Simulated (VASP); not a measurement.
# NaH (R-3m) in VASP: notebook

NaH is run at these levels: LDA; tasks: single point.

Program: VASP 6.6.1. These are calculated values, not measurements. Logs are shortened: lines on timing, memory, paths and dates and some standing lists are left out, and cuts for length are marked.

## 1. The cell of the first run

The structure is trigonal, space group R-3m (No. 166). Conventional cell: a = 4.955 Å, b = 4.955 Å, c = 3.641 Å, α = 90.00°, β = 90.00°, γ = 120.00°. Na (site symmetry -3m) has 2 H at 1.82 Å within 2.4 Å. Within 2.4 Å of H (site symmetry -3m) lie 2 Na at 1.82 Å.

## 2. Single point, LDA

Input file INCAR:

```
ALGO     = Normal         # electronic algorithm
EDIFF    = 1E-6           # SCF threshold, eV
ENCUT    = 520            # plane-wave cutoff, eV
GGA      = CA             # functional
ISIF     = 2              # what is computed and relaxed
ISMEAR   = 0              # smearing method
LASPH    = True           # aspherical terms in the spheres
LCHARG   = True           # write CHGCAR
LELF     = True           # ELF
LREAL    = False          # projectors in reciprocal space
LVHAR    = True         
LWAVE    = False          # write WAVECAR
NBANDS   = 11             # bands
NELM     = 100            # most SCF steps
PREC     = Accurate       # precision mode
SIGMA    = 0.05           # smearing width, eV
```

Input file KPOINTS:

```
k-points
0
Gamma
  12 12 12
```

Input file POSCAR:

```
NaH
1.0
    3.0365286668     -0.4671582564     -0.4671582564
   -0.4671582564      3.0365286668     -0.4671582564
   -0.4671582564     -0.4671582564      3.0365286668
Na H
1 1
Direct
    0.0000000000      0.0000000000      0.0000000000
    0.5000000000      0.5000000000      0.5000000000
```

Potentials or basis: VASP PAW LDA potentials, release 64 (Na_pv, H).

On the command line:

```
> cat potpaw_LDA.64/Na_pv/POTCAR potpaw_LDA.64/H/POTCAR > POTCAR
> mpirun -np 1 vasp_std > vasp.out
```

OUTCAR:

```text
EDIFF = 1E-6
   ENCUT = 520
   GGA = CA
   ISIF = 2
   ISMEAR = 0
   LASPH = True
   LREAL = False
   NELM = 100
   PREC = Accurate

 ion  position               nearest neighbor table
   1  0.000  0.000  0.000-   2 1.82   2 1.82
   2  0.500  0.500  0.500-   1 1.82   1 1.82

  LATTYP: Found a trigonal (rhomboedric) cell.
 ALAT       =     3.1075681839
 COS(alpha) =    -0.2711864407

  Lattice vectors:

 A1 = (   3.0365286668,  -0.4671582564,  -0.4671582564)
 A2 = (  -0.4671582564,   3.0365286668,  -0.4671582564)
 A3 = (  -0.4671582564,  -0.4671582564,   3.0365286668)

Analysis of symmetry for initial positions (statically):
=====================================================================
 Subroutine PRICEL returns:
 Original cell was already a primitive cell.

 Routine SETGRP: Setting up the symmetry group for a
 trigonal (rhombohedral) supercell.

 Subroutine GETGRP returns: Found 12 space group operations
 (whereof 12 operations were pure point group operations)
 out of a pool of 12 trial point group operations.

The static configuration has the point symmetry D_3d.

Analysis of symmetry for dynamics (positions and initial velocities):
=====================================================================
 Subroutine PRICEL returns:
 Original cell was already a primitive cell.

 Routine SETGRP: Setting up the symmetry group for a
 trigonal (rhombohedral) supercell.

 Subroutine GETGRP returns: Found 12 space group operations
 (whereof 12 operations were pure point group operations)
 out of a pool of 12 trial point group operations.

The dynamic configuration has the point symmetry D_3d.

 Subroutine INISYM returns: Found 12 space group operations
 (whereof 12 operations are pure point group operations),
 and found     1 'primitive' translations

----------------------------------------------------------------------------------------

                                     Primitive cell

  volume of cell :      25.8064

  direct lattice vectors                    reciprocal lattice vectors
     3.036528667 -0.467158256 -0.467158256     0.348838880  0.063425251  0.063425251
    -0.467158256  3.036528667 -0.467158256     0.063425251  0.348838880  0.063425251
    -0.467158256 -0.467158256  3.036528667     0.063425251  0.063425251  0.348838880

  length of vectors
     3.107568184  3.107568184  3.107568184     0.360186187  0.360186187  0.360186187

  position of ions in fractional coordinates (direct lattice)
     0.000000000  0.000000000  0.000000000
     0.500000000  0.500000000  0.500000000

  ion indices of the primitive-cell ions
   primitive index   ion index
                 1           1
                 2           2

----------------------------------------------------------------------------------------

 KPOINTS: k-points

Automatic generation of k-mesh.
 Grid dimensions read from file:
 generate k-points for:   12   12   12

 Generating k-lattice:

  Cartesian coordinates                     Fractional coordinates (reciprocal lattice)
     0.029069907  0.005285438  0.005285438     0.083333333  0.000000000  0.000000000
     0.005285438  0.029069907  0.005285438     0.000000000  0.083333333  0.000000000
     0.005285438  0.005285438  0.029069907     0.000000000  0.000000000  0.083333333

  Length of vectors
     0.030015516  0.030015516  0.030015516

  Shift w.r.t. Gamma in fractional coordinates (k-lattice)
     0.000000000  0.000000000  0.000000000

 Subroutine IBZKPT returns following result:
 ===========================================

 Found    189 irreducible k-points:

 Following reciprocal coordinates:
            Coordinates               Weight
  0.000000  0.000000  0.000000      1.000000
  0.083333  0.000000  0.000000      6.000000
  0.166667  0.000000  0.000000      6.000000
  0.250000 -0.000000  0.000000      6.000000
  0.333333  0.000000  0.000000      6.000000
  0.416667  0.000000  0.000000      6.000000
[... 16 lines left out ...]
  0.500000  0.166667  0.000000     12.000000
 -0.416667  0.166667  0.000000     12.000000
 [... further k-points ...]
   k-points           NKPTS =    189   k-points in BZ     NKDIM =    189   number of bands    NBANDS=     11
   number of dos      NEDOS =    301   number of ions     NIONS =      2
   total plane-waves  NPLWV =  13824
   dimension x,y,z NGX =    24 NGY =   24 NGZ =   24
   dimension x,y,z NGXF=    48 NGYF=   48 NGZF=   48
   ions per type =               1   1
   NGX,Y,Z   is equivalent  to a cutoff of  12.84, 12.84, 12.84 a.u.
   NGXF,Y,Z  is equivalent  to a cutoff of  25.68, 25.68, 25.68 a.u.
 SYSTEM =  unknown system
   PREC   = accura    normal or accurate (medium, high low for compatibility)
   ISTART =      0    job   : 0-new  1-cont  2-samecut
   ICHARG =      2    charge: 1-file 2-atom 10-const
   ISPIN  =      1    spin polarized calculation?
   LNONCOLLINEAR =      F non collinear calculations
   LSORBIT =      F    spin-orbit coupling
   LASPH  =      T    aspherical Exc in radial PAW
   ENCUT  =  520.0 eV  38.22 Ry    6.18 a.u.   5.78  5.78  5.78*2*pi/ulx,y,z
   NELM   =    100;   NELMIN=  2; NELMDL= -5     # of ELM steps
   EDIFF  = 0.1E-05   stopping-criterion for ELM
   LREAL  =      F    real-space projection
[... 7 lines left out ...]
   TEBEG  =    0.0;   TEEND  =   0.0 temperature during run
   PSTRESS=    0.0 pullay stress
   NELECT =       8.0000    total number of electrons
   NUPDOWN=      -1.0000    fix difference up-down
   EMIN   =  10.00;   EMAX   =-10.00  energy-range for DOS
   EFERMI =   0.00;   METHOD = LEGACY
   ISMEAR =     0;   SIGMA  =   0.05  broadening in eV -4-tet -1-fermi 0-gaus
   EFERMI_NEDOS =   21; number of points for ismear=-14 and -15
   IALGO  =     38    algorithm
   IMIX   =      4    mixing-type and parameters
     AMIX     =   0.40;   BMIX     =  1.00
     AMIX_MAG =   1.60;   BMIX_MAG =  1.00
  volume/ion in A,a.u.               =      12.90        87.08
  Fermi-wavevector in a.u.,A,eV,Ry     =   1.107973  2.093765 16.702564  1.227604
  Thomas-Fermi vector in A             =   2.244494
   LORBIT       =      0    0 simple, 1 ext, 2 COOP (PROOUT), +10 PAW based schemes
   GGA     = CA    functional components
   LHFCALC =     F    Hartree Fock is set to
   AEXX    =    0.0000 exact exchange contribution
   IVDW    =     0    specifies the selected vdW correction
   LEPSILON=     F    determine dielectric tensor
   LRPA    =     F    only Hartree local field effects (RPA)
 non-spin polarized calculation
 Gauss-broadening in eV      SIGMA  =   0.05
  energy-cutoff  :      520.00
  volume of cell :       25.81
 maximum number of plane-waves:       705
   NGX = 11   NGY = 11   NGZ = 11

 number of electron       8.0000006 magnetization

 Free energy of the ion-electron system (eV)
  ---------------------------------------------------
  ext. energy  EPLUGINS =         0.00000000
  ---------------------------------------------------
  free energy    TOTEN  =        -4.78626539 eV

  energy without entropy =       -4.78626539  energy(sigma->0) =       -4.78626539

 E-fermi :   0.7169     XC(G=0):  -8.4727

 val. band max:        0.3746102714   @ k =   0.5000   0.5000   0.5000
 cond. band min:       2.5291122856   @ k =   0.5000  -0.0000   0.0000
 fundamental gap:      2.1545020142
 Fermi energy:         0.7169030943

 k-point     1 :       0.0000    0.0000    0.0000
  band No.  band energies     occupation
      1     -22.9969      2.00000
      2     -22.9969      2.00000
      3     -22.9289      2.00000
      4      -4.8623      2.00000
      5       8.4031      0.00000
      6      14.0766      0.00000
      7      14.0766      0.00000
      8      15.4991      0.00000
      9      15.4991      0.00000
     10      15.7292      0.00000
     11      18.9105      0.00000

 k-point     2 :       0.0833    0.0000    0.0000
  band No.  band energies     occupation
      1     -23.0037      2.00000
      2     -22.9968      2.00000
      3     -22.9341      2.00000
      4      -4.7338      2.00000
      5       8.1603      0.00000
      6      12.4980      0.00000
      7      13.5525      0.00000
      8      15.7242      0.00000
      9      16.2604      0.00000
     10      17.2901      0.00000
     11      17.9225      0.00000

 k-point     3 :       0.1667    0.0000    0.0000
  band No.  band energies     occupation
      1     -23.0246      2.00000
      2     -22.9967      2.00000
      3     -22.9460      2.00000
      4      -4.3573      2.00000
      5       7.3087      0.00000
      6      11.0518      0.00000
      7      12.8439      0.00000
      8      15.6733      0.00000
      9      16.5816      0.00000
     10      17.7123      0.00000
     11      18.1504      0.00000

 k-point     4 :       0.2500   -0.0000    0.0000
  band No.  band energies     occupation
      1     -23.0567      2.00000
      2     -22.9966      2.00000
      3     -22.9582      2.00000
      4      -3.7623      2.00000
      5       5.8875      0.00000
      6      10.3510      0.00000
      7      12.2920      0.00000
      8      15.3490      0.00000
      9      15.4915      0.00000
     10      18.5667      0.00000
     11      19.4422      0.00000
[... 239 lines left out ...]
 k-point    22 :       0.4167    0.1667    0.0000
  band No.  band energies     occupation
      1     -23.1148      2.00000
      2     -23.0189      2.00000
      3     -22.9790      2.00000
      4      -1.6957      2.00000
      5       3.0619      0.00000
      6       7.5391      0.00000
      7      10.8950      0.00000
      8      14.6764      0.00000
      9      18.1294      0.00000
     10      19.4894      0.00000
     11      20.5794      0.00000

 k-point    23 :       0.5000    0.1667    0.0000
  band No.  band energies     occupation
      1     -23.1214      2.00000
      2     -23.0148      2.00000
      3     -22.9712      2.00000
      4      -1.8509      2.00000
      5       3.1352      0.00000
      6       8.0483      0.00000
      7      11.2006      0.00000
      8      14.3714      0.00000
      9      17.8484      0.00000
     10      18.7991      0.00000
     11      20.1281      0.00000

 k-point    24 :      -0.4167    0.1667    0.0000
  band No.  band energies     occupation
      1     -23.1114      2.00000
      2     -23.0117      2.00000
      3     -22.9604      2.00000
      4      -2.4930      2.00000
      5       4.0012      0.00000
      6       8.7895      0.00000
      7      11.6341      0.00000
      8      14.3004      0.00000
      9      17.0142      0.00000
     10      18.1853      0.00000
     11      19.3139      0.00000

 [... further k-points ...]
[... 5 lines left out ...]
  --------------------------------------------------------------------------------------
  -------------------------------------------------------------------------------------
  Total        1.1512054      1.1512054      1.1512054      1.2586944      1.2586944      1.2586944
  in kB       71.4720573     71.4720573     71.4720573     78.1454590     78.1454590     78.1454590
  external PRESSURE =      71.4720573 kB  Pullay stress =       0.0000000 kB

 VOLUME and BASIS-vectors are now :
 -----------------------------------------------------------------------------
  energy-cutoff  :      520.00
  volume of cell :       25.81
      direct lattice vectors                 reciprocal lattice vectors
     3.036528667 -0.467158256 -0.467158256     0.348838880  0.063425251  0.063425251
    -0.467158256  3.036528667 -0.467158256     0.063425251  0.348838880  0.063425251
    -0.467158256 -0.467158256  3.036528667     0.063425251  0.063425251  0.348838880

 POSITION                                       TOTAL-FORCE (eV/Angst)
 -----------------------------------------------------------------------------------
      0.00000      0.00000      0.00000        -0.000000     -0.000000     -0.000000
      1.05111      1.05111      1.05111         0.000000      0.000000      0.000000
 -----------------------------------------------------------------------------------
    total drift:                                0.000000      0.000000     -0.000000

  FREE ENERGIE OF THE ION-ELECTRON SYSTEM (eV)
  ---------------------------------------------------
  free  energy   TOTEN  =        -4.7862653915 eV

  energy  without entropy=       -4.7862653915  energy(sigma->0) =       -4.78626539
```

Run time: 26 s. Hardware: 1 thread of Intel Xeon Platinum 8259CL at 2.50GHz (Skylake/Cascade Lake), shared host; peak memory 0.15 GiB.

Results:

- Free energy: -4.7863 eV
- Pressure: 7.1 GPa
- Band gap on the k mesh: 2.15 eV (least direct gap 4.20 eV)

Caveat: the cell stands under pressure. A k mesh can miss the band edges.

[end of part 1 of 3]
